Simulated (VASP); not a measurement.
A run of VASP 6.6.1 is set up as follows.

The input INCAR:

```
SYSTEM = SiN
ALGO = Normal
EDIFF = 1E-7
EDIFFG = -0.04
ENCUT = 600
GGA = PE
IBRION = 2
ISIF = 3
ISMEAR = 0
LASPH = .True.
LCHARG = .False.
LREAL = .False.
LWAVE = .False.
NELM = 60
NSW = 90
PREC = Accurate
SIGMA = 0.1
```

The input KPOINTS:

```
k-points
0
Gamma
  4 4 6
  0 0 0
```

Contents of POSCAR:

```
SiN
1.0
    5.5685749900      0.0000000000      0.0000000000
    0.0000000000      4.1687491600      0.0000000000
    0.0000000000      0.0000000000      2.7137449400
Si N
4 4
Direct
    0.2500000000      0.3832403400      0.2500000000
    0.2500000000      0.6167596600      0.7500000000
    0.7500000000      0.6167596600      0.7500000000
    0.7500000000      0.3832403400      0.2500000000
    0.0000000000      0.1697209300      0.1690973500
    0.5000000000      0.8302790700      0.6690973500
    0.5000000000      0.1697209300      0.3309026500
    0.0000000000      0.8302790700      0.8309026500
```

Potentials or basis: VASP PAW PBE potentials, release 64 (Si, N).

Run with:

```bash
$ cat potpaw_PBE.64/Si/POTCAR potpaw_PBE.64/N/POTCAR > POTCAR
$ mpirun -np 1 vasp_std > vasp.out
```

What does it give for the relaxed volume?

14.09 Å³/atom.

What does it give for the space group after relaxing (to 0.1 Å)?

Pmma (No. 51).

The path:
| step | energy change (eV) | largest force (eV/Å) | pressure (GPa) | volume (Å³) |
| --- | --- | --- | --- | --- |
| 1 | 0.0000 | 27.5944 | 192.41 | 63.00 |
| 3 | -17.3088 | 2.1086 | -7.82 | 171.44 |
| 5 | -17.6318 | 3.1371 | 2.08 | 154.60 |
| 7 | -18.1845 | 0.4583 | -16.78 | 164.61 |
| 9 | -19.9240 | 1.9348 | 1.33 | 139.36 |
| 11 | -21.2257 | 3.2052 | 9.82 | 133.26 |
| 13 | -21.3921 | 3.9240 | 17.90 | 128.81 |
| 15 | -22.3695 | 4.0146 | 21.97 | 126.39 |
| 17 | -22.8403 | 4.1091 | 27.15 | 123.02 |
| 19 | -23.6791 | 1.9025 | -1.64 | 127.63 |
| 21 | -24.4861 | 0.5708 | 6.93 | 126.40 |
| 23 | -25.4528 | 1.7607 | -3.67 | 130.35 |
| 25 | -25.5828 | 1.4603 | -1.61 | 129.27 |
| 27 | -26.0793 | 0.9902 | 1.16 | 125.57 |
| 29 | -26.2012 | 1.4906 | 3.43 | 122.27 |
| 31 | -26.3802 | 0.9012 | -3.14 | 122.30 |
| 33 | -26.6236 | 0.6841 | -1.61 | 118.92 |
| 35 | -26.8183 | 0.2612 | 1.20 | 112.33 |
| 37 | -26.8514 | 0.1490 | -0.19 | 113.68 |
| 39 | -26.8765 | 0.1529 | -2.11 | 113.98 |
| 41 | -26.8933 | 0.0765 | -0.94 | 113.29 |
| 43 | -26.8975 | 0.0410 | 0.02 | 112.74 |
| 45 | -26.8975 | 0.0402 | -0.01 | 112.76 |
| 46 | -26.8977 | 0.0387 | 0.02 | 112.76 |

Caveat: the k points lie up to 0.31 Å⁻¹ apart in the final cell, too coarse for converged energies and pressures of a metal; the volume moved by over 15 % at a fixed basis, so the end points are rough.

Cost: the PBE cell relaxation behind this (8 atoms in its input) took 23 min (wall time) on one MPI rank of AMD EPYC 7R13 (Zen 3). The host was shared with other jobs.
